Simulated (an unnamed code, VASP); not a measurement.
## MgSn4N: VASP beside the unnamed code

File INCAR:

```
  PREC = Accurate
  ENCUT = 600
  EDIFF = 1E-6
  ISMEAR = 0
  SIGMA = 0.1
  LREAL = False
  LASPH = True
  NELM = 60
  ALGO = Normal
  ISIF = 3
  LWAVE = False
  LCHARG = False
  GGA = PE
  IBRION = 2
  NSW = 90
  EDIFFG = -0.04
```

KPOINTS

```
regular mesh
0
Gamma
  4 4 4
```

POSCAR

```
MgSn4N
1.0
    4.9070142200      0.0000000000      0.0000000000
    0.0000000000      4.9070142200      0.0000000000
    0.0000000000      0.0000000000      4.9070142200
Mg Sn N
1 4 1
Direct
    0.5000000000      0.5000000000      0.5000000000
    0.1480000000      0.1480000000      0.1480000000
    0.1480000000      0.8520000000      0.8520000000
    0.8520000000      0.8520000000      0.1480000000
    0.8520000000      0.1480000000      0.8520000000
    0.0000000000      0.0000000000      0.0000000000
```

Input for the unnamed code:

```yaml
crystal:
  lattice:
    - [4.90701422, 0.0, 0.0]
    - [0.0, 4.90701422, 0.0]
    - [0.0, 0.0, 4.90701422]
  atoms:
    - { symbol: Mg, position: [0.5, 0.5, 0.5] }
    - { symbol: Sn, position: [0.148, 0.148, 0.148] }
    - { symbol: Sn, position: [0.148, 0.852, 0.852] }
    - { symbol: Sn, position: [0.852, 0.852, 0.148] }
    - { symbol: Sn, position: [0.852, 0.148, 0.852] }
    - { symbol: "N", position: [0.0, 0.0, 0.0] }
basis:
  ecutwfc: 420
kpoints:
  mp_grid: { grid: [4, 4, 4] }
hamiltonian:
  xc: pbe
scf:
  occupations: { method: gaussian, width: 0.1 }
  lower_state_search: "off"
output:
  forces: true
  stress: true
  eigenvalues: true
relax:
  adjacent_minimum: "off"
  f_tol: 0.04
  max_steps: 70
  cell: { stress_tol: 0.4 }
```

Change from the starting cell: species swapped into the H4BrN type (P-43m, No. 215).

Alike in both runs: task relaxation of cell and atoms; functional PBE; k mesh 4 × 4 × 4; occupations gaussian, width 0.1 eV; no spin polarisation.

|  | VASP | unnamed code |
| --- | --- | --- |
| version | VASP 6.6.1 | unnamed code |
| potentials or method | VASP PAW PBE potentials, release 64 (Mg, Sn_d, N), cutoff 600 eV | scalar-relativistic, plane waves, PAW |
| valence electrons in the cell | 63 | 71 |

|  | VASP | unnamed code | unnamed code less VASP |
| --- | --- | --- | --- |
| gap on the k mesh at the Fermi level, each at its own relaxed structure (eV) | none | none | - |
| relaxed volume (Å³/atom) | 28.80 | 28.88 | +0.085 |
| relaxed cell length with the largest relative difference (Å) | 5.570 | 5.575 | +0.0055 |

A gap of «none» marks a metal or a gap that the smearing closes. VASP's potentials hold 63 valence electrons a cell and the unnamed code's 71, so a difference there can come from the potentials and not from the codes.

Noted on VASP's run: the volume moved by over 15 %.

Run times:

- unnamed code: 95 s of wall time on 1 thread of an Intel Xeon at 2.5 GHz (Skylake/Cascade Lake), started by `dft run input.yaml --threads 1 --pin off --max-ram 2560MiB --backend cpu --events-out ev --progress --plain --runs-dir out`.

Each run was timed once on a shared host, so it is rough. The unnamed code's time covers its whole relaxation, of 10 steps. The unnamed code was a development build.
